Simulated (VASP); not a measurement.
# BiSb3O2 (P4/mmm) in VASP: further runs, part 2 of 3

VASP 6.6.1. The steps go on from the part before.

## (3) Single point, PBE

This run uses another cell than the first one, of 45.82 Å³/atom.

INCAR

```
PREC = Accurate
ENCUT = 520
EDIFF = 1E-7
ISMEAR = 0
SIGMA = 0.1
LREAL = F
LASPH = T
NELM = 60
ALGO = Normal
ISIF = 2
LWAVE = F
LCHARG = F
GGA = PE
NBANDS = 30
```

KPOINTS

```
Automatic mesh
0
Gamma
  4 4 2
```

POSCAR

```
BiSb3O2
1.0
    5.8843619400      0.0000000000      0.0000000000
    0.0000000000      5.8843619400      0.0000000000
    0.0000000000      0.0000000000      7.9403350400
Sb Bi O
3 1 2
Direct
    0.0000000000      0.5000000000      0.5000000000
    0.5000000000      0.0000000000      0.5000000000
    0.5000000000      0.5000000000      0.5000000000
    0.0000000000      0.0000000000      0.0000000000
    0.0000000000      0.0000000000      0.8445476900
    0.0000000000      0.0000000000      0.1554523100
```

Potentials or basis: VASP PAW PBE potentials, release 64 (Sb, Bi_d, O).

On the command line:

```sh
$ cat potpaw_PBE.64/Sb/POTCAR potpaw_PBE.64/Bi_d/POTCAR potpaw_PBE.64/O/POTCAR > POTCAR
$ mpirun -np 1 vasp_std > vasp.out
```

OUTCAR:

```text
PREC = Accurate
   ENCUT = 520
   EDIFF = 1E-7
   ISMEAR = 0
   LREAL = F
   LASPH = T
   NELM = 60
   ISIF = 2
   GGA = PE

 ion  position               nearest neighbor table
   1  0.000  0.500  0.500-   3 2.94   3 2.94
   2  0.500  0.000  0.500-   3 2.94   3 2.94
   3  0.500  0.500  0.500-   1 2.94   2 2.94   2 2.94   1 2.94
   4  0.000  0.000  0.000-   5 1.23   6 1.23
   5  0.000  0.000  0.845-   4 1.23
   6  0.000  0.000  0.155-   4 1.23

 -----------------------------------------------------------------------------
|                                                                             |
|           W    W    AA    RRRRR   N    N  II  N    N   GGGG   !!!           |
|           W    W   A  A   R    R  NN   N  II  NN   N  G    G  !!!           |
|           W    W  A    A  R    R  N N  N  II  N N  N  G       !!!           |
|           W WW W  AAAAAA  RRRRR   N  N N  II  N  N N  G  GGG   !            |
|           WW  WW  A    A  R   R   N   NN  II  N   NN  G    G                |
|           W    W  A    A  R    R  N    N  II  N    N   GGGG   !!!           |
|                                                                             |
|     The distance between some ions is very small. Please check the          |
[... 193 lines left out ...]
  band No.  band energies     occupation
      1     -37.2277      2.00000
      2     -27.6707      2.00000
      3     -27.6707      2.00000
      4     -25.3263      2.00000
      5     -25.3250      2.00000
      6     -21.2570      2.00000
[... 385 lines left out ...]
     29       5.4414      0.00000
     30       6.8286      0.00000

------------------------ aborting loop because EDIFF is reached ----------------------------------------

  FORCE on cell =-STRESS in cart. coord.  units (eV):
  Direction    XX          YY          ZZ          XY          YZ          ZX
  --------------------------------------------------------------------------------------
  -------------------------------------------------------------------------------------
  Total       -3.3162512     -3.3162512    294.3116370      0.0000000      0.0000000      0.0000000
  in kB      -19.3250405    -19.3250405   1715.0644045      0.0000000      0.0000000      0.0000000
  external PRESSURE =     558.8047745 kB  Pullay stress =       0.0000000 kB

 VOLUME and BASIS-vectors are now :
 -----------------------------------------------------------------------------
  energy-cutoff  :      520.00
  volume of cell :      274.94
      direct lattice vectors                 reciprocal lattice vectors
     5.884361940  0.000000000  0.000000000     0.169941960  0.000000000  0.000000000
     0.000000000  5.884361940  0.000000000     0.000000000  0.169941960  0.000000000
     0.000000000  0.000000000  7.940335040     0.000000000  0.000000000  0.125939270

 POSITION                                       TOTAL-FORCE (eV/Angst)
 -----------------------------------------------------------------------------------
      0.00000      2.94218      3.97017        -0.000000     -0.000000      0.000000
      2.94218      0.00000      3.97017        -0.000000     -0.000000      0.000000
      2.94218      2.94218      3.97017        -0.000000     -0.000000      0.000000
      0.00000      0.00000      0.00000        -0.000000     -0.000000      0.000000
      0.00000      0.00000      6.70599         0.000000      0.000000   -120.121775
      0.00000      0.00000      1.23434        -0.000000      0.000000    120.121775
 -----------------------------------------------------------------------------------
    total drift:                                0.000000      0.000000     -0.000000

  FREE ENERGIE OF THE ION-ELECTRON SYSTEM (eV)
  ---------------------------------------------------
  free  energy   TOTEN  =        25.0968336824 eV

  energy  without entropy=       25.1310887789  energy(sigma->0) =       25.11396123
```

OSZICAR:

```text
N       E                     dE             d eps       ncg     rms          rms(c)
DAV:   1     0.434699098128E+03    0.43470E+03   -0.17510E+04   768   0.115E+03
DAV:   2     0.645430085207E+02   -0.37016E+03   -0.35884E+03   948   0.285E+02
DAV:   3     0.883580735561E+01   -0.55707E+02   -0.55147E+02   864   0.127E+02
[... 11 lines left out ...]
DAV:  15     0.250968527602E+02   -0.25382E-04   -0.72598E-05   858   0.289E-02    0.620E-03
DAV:  16     0.250968358884E+02   -0.16872E-04   -0.32622E-05   812   0.178E-02    0.316E-03
DAV:  17     0.250968339363E+02   -0.19521E-05   -0.33841E-06   866   0.761E-03    0.175E-03
DAV:  18     0.250968336015E+02   -0.33477E-06   -0.12904E-06   876   0.636E-03    0.171E-03
DAV:  19     0.250968336824E+02    0.80898E-07   -0.17415E-07   574   0.311E-03
   1 F= 0.25096834E+02 E0= 0.25113961E+02  d E =-.342551E-01
```

It took 2.8 min on 1 thread of Intel Xeon Platinum 8259CL at 2.50GHz (Skylake/Cascade Lake), shared host; peak memory 0.41 GiB.

Results:

```yaml
Free_energy: 25.0968 eV
Pressure: 55.9 GPa
Largest_force: 120.122 eV/Å
Band_gap_on_the_k_mesh: zero (bands 21 and 22 overlap by 0.41 eV)
```

Forces in eV/Å, atoms in the order of the input:
```
Sb     0.000    0.000    0.000
Sb     0.000    0.000    0.000
Sb     0.000    0.000    0.000
Bi     0.000    0.000    0.000
O      0.000    0.000 -120.122
O      0.000    0.000  120.122
```

Levels at points of the mesh, in eV from the Fermi level:
```csv
k point,band 19,band 20,band 21,band 22,band 23,band 24
"(0.00, 0.00, 0.00)",-2.45,-0.01,0.23,0.23,0.73,0.73
"(0.50, 0.00, 0.00)",-0.82,-0.67,-0.56,-0.14,0.67,0.82
"(0.50, 0.50, 0.00)",-0.56,-0.56,-0.02,0.05,0.05,0.44
"(0.00, 0.00, 0.50)",-2.56,-0.08,0.27,0.27,0.72,0.72
"(0.50, 0.00, 0.50)",-0.82,-0.79,-0.51,0.05,0.68,0.82
"(0.50, 0.50, 0.50)",-0.83,-0.83,-0.02,0.35,0.35,0.44
```

Caveat: the k points lie up to 0.40 Å⁻¹ apart; atoms lie so close that the PAW spheres overlap strongly, which falsifies energies and pressures; spin-orbit coupling is left out, which moves the levels of the heavy elements; forces of over 1 eV/Å act on the atoms, so gaps and moduli don't describe the material at rest.

## (4) Single point, PBE

This run uses another cell than the first one, of 33.65 Å³/atom.

INCAR

```
  PREC = Accurate
  ENCUT = 520
  EDIFF = 1E-6
  ISMEAR = 0
  SIGMA = 0.1
  LREAL = False
  LASPH = True
  NELM = 80
  ALGO = Normal
  ISIF = 2
  LWAVE = False
  LCHARG = False
  GGA = PE
  NBANDS = 30
```

KPOINTS

```
Automatic mesh
0
Gamma
  4 4 4
```

POSCAR

```
BiSb3O2
1.0
    5.5738587930      0.0000000000      0.0000000000
    0.0000000000      5.5738587930      0.0000000000
    0.0000000000      0.0000000000      6.4989698143
Sb Bi O
3 1 2
Direct
    0.0000000000      0.5000000000      0.5000000000
    0.5000000000      0.0000000000      0.5000000000
    0.5000000000      0.5000000000      0.5000000000
    0.0000000000      0.0000000000      0.0000000000
    0.0000000000      0.0000000000      0.6721156620
    0.0000000000      0.0000000000      0.3278843380
```

Potentials or basis: VASP PAW PBE potentials, release 64 (Sb, Bi_d, O).

On the command line:

```sh
$ cat potpaw_PBE.64/Sb/POTCAR potpaw_PBE.64/Bi_d/POTCAR potpaw_PBE.64/O/POTCAR > POTCAR
$ mpirun -np 1 vasp_std > vasp.out
```

OUTCAR:

```text
PREC = Accurate
   ENCUT = 520
   EDIFF = 1E-6
   ISMEAR = 0
   LREAL = False
   LASPH = True
   NELM = 80
   ISIF = 2
   GGA = PE

 ion  position               nearest neighbor table
   1  0.000  0.500  0.500-   3 2.79   3 2.79
   2  0.500  0.000  0.500-   3 2.79   3 2.79
   3  0.500  0.500  0.500-   1 2.79   2 2.79   2 2.79   1 2.79
   4  0.000  0.000  0.000-   5 2.13   6 2.13
   5  0.000  0.000  0.672-   4 2.13
   6  0.000  0.000  0.328-   4 2.13

  LATTYP: Found a simple tetragonal cell.
 ALAT       =     5.5738587930
 C/A-ratio  =     1.1659731715

  Lattice vectors:

 A1 = (   5.5738587930,   0.0000000000,   0.0000000000)
 A2 = (   0.0000000000,   5.5738587930,   0.0000000000)
 A3 = (   0.0000000000,   0.0000000000,   6.4989698143)

Analysis of symmetry for initial positions (statically):
=====================================================================
 Subroutine PRICEL returns:
 Original cell was already a primitive cell.
[... 171 lines left out ...]

 E-fermi :   3.2024     XC(G=0):  -7.8920

 val. band max:        3.1896129071   @ k =   0.2500   0.2500   0.0000
 cond. band min:       3.2068260137   @ k =   0.5000   0.0000   0.2500
 fundamental gap:      0.0172131067
 Fermi energy:         3.2024399701

 k-point     1 :       0.0000    0.0000    0.0000
  band No.  band energies     occupation
      1     -20.2635      2.00000
      2     -20.2616      2.00000
      3     -20.2143      2.00000
      4     -20.0045      2.00000
      5     -20.0045      2.00000
      6     -14.4887      2.00000
[... 583 lines left out ...]
     29       8.5095      0.00000
     30       8.8611      0.00000

------------------------ aborting loop because EDIFF is reached ----------------------------------------

  FORCE on cell =-STRESS in cart. coord.  units (eV):
  Direction    XX          YY          ZZ          XY          YZ          ZX
  --------------------------------------------------------------------------------------
  -------------------------------------------------------------------------------------
  Total        0.3218552      0.3218552      0.5890569      0.0000000     -0.0000000      0.0000000
  in kB        2.5539633      2.5539633      4.6742438      0.0000000     -0.0000000      0.0000000
  external PRESSURE =       3.2607235 kB  Pullay stress =       0.0000000 kB

 VOLUME and BASIS-vectors are now :
 -----------------------------------------------------------------------------
  energy-cutoff  :      520.00
  volume of cell :      201.91
      direct lattice vectors                 reciprocal lattice vectors
     5.573858793  0.000000000  0.000000000     0.179408922  0.000000000  0.000000000
     0.000000000  5.573858793  0.000000000     0.000000000  0.179408922  0.000000000
     0.000000000  0.000000000  6.498969814     0.000000000  0.000000000  0.153870541

 POSITION                                       TOTAL-FORCE (eV/Angst)
 -----------------------------------------------------------------------------------
      0.00000      2.78693      3.24948        -0.000000     -0.000000      0.000000
      2.78693      0.00000      3.24948        -0.000000     -0.000000      0.000000
      2.78693      2.78693      3.24948        -0.000000     -0.000000      0.000000
      0.00000      0.00000      0.00000        -0.000000     -0.000000      0.000000
      0.00000      0.00000      4.36806        -0.000000      0.000000     -0.089202
      0.00000      0.00000      2.13091         0.000000      0.000000      0.089202
 -----------------------------------------------------------------------------------
    total drift:                               -0.000000     -0.000000     -0.000000

  FREE ENERGIE OF THE ION-ELECTRON SYSTEM (eV)
  ---------------------------------------------------
  free  energy   TOTEN  =       -22.7648019441 eV

  energy  without entropy=      -22.7289339806  energy(sigma->0) =      -22.74686796
```

stdout:

```text
POSCAR found type information on POSCAR SbBiO
 POSCAR found :  3 types and       6 ions
 scaLAPACK will be used
 LDA part: xc-table for (Slater+PW92), standard interpolation
 POSCAR, INCAR and KPOINTS ok, starting setup
 FFT: planning ... GRIDC
 FFT: planning ... GRID_SOFT
 FFT: planning ... GRID
 WAVECAR not read
 entering main loop
```

Run time: 2.5 min. Hardware: 1 thread of Intel Xeon Platinum 8259CL at 2.50GHz (Skylake/Cascade Lake), shared host; peak memory 0.33 GiB.

Results:

```yaml
Free_energy: -22.7648 eV
Pressure: 0.3 GPa
Largest_force: 0.089 eV/Å
Band_gap_on_the_k_mesh: zero (bands 21 and 22 overlap by 0.64 eV)
```

Forces on the atoms (eV/Å):
```
Sb   0.000  0.000  0.000
Sb   0.000  0.000  0.000
Sb   0.000  0.000  0.000
Bi   0.000  0.000  0.000
O    0.000  0.000 -0.089
O    0.000  0.000  0.089
```

Caveat: spin-orbit coupling is left out, which moves the levels of the heavy elements.

## (5) Relaxation of cell and atoms, PBE

INCAR

```
ALGO     = Normal         # electronic algorithm
EDIFF    = 1E-7           # SCF threshold, eV
EDIFFG   = -0.04          # ionic threshold
ENCUT    = 600            # plane-wave cutoff, eV
GGA      = PE             # functional
IBRION   = 2              # ionic algorithm
ISIF     = 3              # what is computed and relaxed
ISMEAR   = 0              # smearing method
LASPH    = T              # aspherical terms in the spheres
LCHARG   = F              # write CHGCAR
LREAL    = F              # projectors in reciprocal space
LWAVE    = F              # write WAVECAR
NELM     = 60             # most SCF steps
NSW      = 90             # ionic steps
PREC     = Accurate       # precision mode
SIGMA    = 0.1            # smearing width, eV
```

KPOINTS

```
k-points
0
Gamma
  4 4 4
```

POSCAR

```
BiSb3O2
1.0
    5.5873441997      0.0000000000      0.0000000000
    0.0000000000      5.5873441997      0.0000000000
    0.0000000000      0.0000000000      6.2724101748
Sb Bi O
3 1 2
Direct
    0.0000000000      0.5000000000      0.5000000000
    0.5000000000      0.0000000000      0.5000000000
    0.5000000000      0.5000000000      0.5000000000
    0.0000000000      0.0000000000      0.0000000000
    0.0000000000      0.0000000000      0.6583047179
    0.0000000000      0.0000000000      0.3416952821
```

On the command line:

```sh
$ cat potpaw_PBE.64/Sb/POTCAR potpaw_PBE.64/Bi_d/POTCAR potpaw_PBE.64/O/POTCAR > POTCAR
$ mpirun -np 1 vasp_std > vasp.out
```

Wall time 9.9 min (1 thread of Intel Xeon Platinum 8259CL at 2.50GHz (Skylake/Cascade Lake), shared host); peak memory 0.42 GiB.

The run converged. Its results:

* Free energy: -22.7665 eV
* Relaxed volume: 33.96 Å³/atom
* Relaxed cell: a = 5.591 Å, b = 5.591 Å, c = 6.518 Å, α = 90.00°, β = 90.00°, γ = 90.00°
* Space group after relaxing (to 0.1 Å): P4/mmm (No. 123)
* Energy gained by relaxing: 23.6 meV/atom
* Ionic steps: 4
* Pressure after relaxing: -0.1 GPa
* Largest force after relaxing: 0.011 eV/Å
* Band gap on the k mesh: zero (bands 21 and 22 overlap by 0.63 eV)

Forces on the atoms (eV/Å):
```
Sb   0.000  0.000  0.000
Sb   0.000  0.000  0.000
Sb   0.000  0.000  0.000
Bi   0.000  0.000  0.000
O    0.000  0.000  0.011
O    0.000  0.000 -0.011
```

Stress tensor (GPa, compression positive):
```
-0.10  0.00  0.00
 0.00 -0.10  0.00
 0.00  0.00  0.01
```

Step by step:
| step | energy change (eV) | largest force (eV/Å) | pressure (GPa) | volume (Å³) |
| --- | --- | --- | --- | --- |
| 1 | 0.0000 | 1.0432 | 0.81 | 195.81 |
| 2 | -0.1187 | 0.3968 | 0.25 | 200.47 |
| 3 | -0.1408 | 0.0611 | -0.03 | 203.26 |
| 4 | -0.1414 | 0.0112 | -0.07 | 203.75 |

Final structure:
```xyz
6
Lattice="5.5912 0.0000 0.0000 0.0000 5.5912 0.0000 0.0000 0.0000 6.5178" Properties=species:S:1:pos:R:3 pbc="T T T"
Sb    0.0000    2.7956    3.2589
Sb    2.7956    0.0000    3.2589
Sb    2.7956    2.7956    3.2589
Bi    0.0000    0.0000    6.5178
O     5.5912    5.5912    4.3790
O     0.0000    0.0000    2.1388
```

Levels at points of the mesh, in eV from the Fermi level:
```csv
k point,band 17,band 18,band 19,band 20,band 21,band 22,band 23,band 24,band 25
"(0.00, 0.00, 0.00)",-2.58,-2.13,-2.13,-2.06,-0.09,0.24,0.24,1.89,1.97
"(0.50, 0.00, 0.00)",-2.36,-2.12,-1.21,-0.81,-0.34,-0.30,0.22,1.34,1.45
"(0.50, 0.50, 0.00)",-2.69,-1.18,-0.47,-0.14,-0.14,0.00,0.18,0.18,1.05
"(0.00, 0.00, 0.50)",-2.85,-2.83,-2.83,-0.28,0.33,0.72,0.72,1.92,1.93
"(0.50, 0.00, 0.50)",-2.42,-1.39,-1.00,-0.51,0.32,0.43,0.79,1.33,1.34
"(0.50, 0.50, 0.50)",-1.36,-1.25,-0.11,-0.11,0.01,0.35,0.72,0.72,1.05
```

Caveat: spin-orbit coupling is left out, which moves the levels of the heavy elements.

(Part 2 of 3 ends here.)

The gap in the log of VASP goes by the Fermi energy; the results here count the filled bands.